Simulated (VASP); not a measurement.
Write the native input for VASP 6.6.1 that does the following.

* Task: single point
* Functional: PBE
* Potentials or basis: VASP PAW PBE potentials, release 64 (Ra_sv, Si)
* Cutoff: 520 eV
* k mesh: 10 × 10 × 6
* Occupations: gaussian, width 0.05 eV
* Spin: no spin polarisation
* Dipole correction: no
* Further INCAR settings: ALGO = Normal; EDIFF = 1e-07; NBANDS = 16

The structure of RaSi2 lies in POSCAR:

```
RaSi2
1.0
    4.0564819407     -0.0000000001      0.0000000000
   -2.0282409702      3.5130164107      0.0000000000
    0.0000000000      0.0000000000      5.5006260168
Ra Si
1 2
Direct
    0.0000000000      0.0000000000      0.0000000000
    0.3333333333      0.6666666667      0.4389418807
    0.6666666667      0.3333333333      0.5610581193
```

One way to write it, as run:

INCAR

```
SYSTEM = RaSi2
ALGO     = Normal         ! electronic algorithm
EDIFF    = 1E-7           ! SCF threshold, eV
ENCUT    = 520            ! plane-wave cutoff, eV
GGA      = PE             ! functional
ISIF     = 2              ! what is computed and relaxed
ISMEAR   = 0              ! smearing method
LASPH    = .TRUE.         ! aspherical terms in the spheres
LCHARG   = .FALSE.        ! write CHGCAR
LREAL    = .FALSE.        ! projectors in reciprocal space
LWAVE    = .FALSE.        ! write WAVECAR
NBANDS   = 16             ! bands
NELM     = 100            ! most SCF steps
PREC     = Accurate       ! precision mode
SIGMA    = 0.05           ! smearing width, eV
```

KPOINTS

```
k-points
0
G
  10 10 6
  0 0 0
```

Potentials or basis: VASP PAW PBE potentials, release 64 (Ra_sv, Si).

Command:

```bash
$ cat potpaw_PBE.64/Ra_sv/POTCAR potpaw_PBE.64/Si/POTCAR > POTCAR
$ mpirun -np 1 vasp_std > vasp.out
```

It gave:

| Item | Value |
| --- | --- |
| Pressure | 1.9 GPa |
| Band gap on the k mesh | zero (bands 9 and 10 overlap by 0.91 eV) |

Caveat: spin-orbit coupling is left out, which moves the levels of the heavy elements.

It took 75 s on 1 thread of Intel(R) Xeon(R) Platinum 8488C (Sapphire Rapids), on a shared host, peak memory 0.26 GiB.
